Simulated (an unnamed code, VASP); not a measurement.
**RbCl: VASP beside the unnamed code**

```
Rb Cl
1.0
     0.00000    3.30573    3.30573
     3.30573    0.00000    3.30573
     3.30573    3.30573    0.00000
Rb Cl
1 1
Direct
  0.00000 0.00000 0.00000
  0.50000 0.50000 0.50000
```

Alike in both runs: task single point; functional PBE; k mesh 6 × 6 × 6; non-collinear spin, spin-orbit coupling.

```csv
,VASP,unnamed code
version,VASP 6.6.1,unnamed code
potentials or method,"VASP PAW PBE potentials, release 64 (Rb_sv, Cl)","plane waves, PAW"
plane-wave cutoff (eV),500,420
occupations,"gaussian, width 0.01 eV",fixed
valence electrons in the cell,16,16
```

|  | VASP | unnamed code | unnamed code less VASP |
| --- | --- | --- | --- |
| pressure (GPa) | 0.6 | 0.6 | 0.00 |
| net moment per atom (μB) | 0.00 | 0.00 | 0.000 |

How long it took:

|  | VASP | unnamed code |
| --- | --- | --- |
| wall time | not given | 3.8 s |
| run on | 1 core | 2 threads |
| processor | AMD EPYC 9R45 (Zen 5) | not recorded |
| launch command | `mpirun -np 1 vasp_ncl > vasp.out` | `dft run input.yaml --threads 2 --pin off --max-ram 2211MiB --backend cpu --events-out ev --progress --plain --runs-dir out` |

Each time is that of a single run on a host shared with other jobs, which can slow it. A run may also have computed things that aren't shown. The unnamed code was a development build.
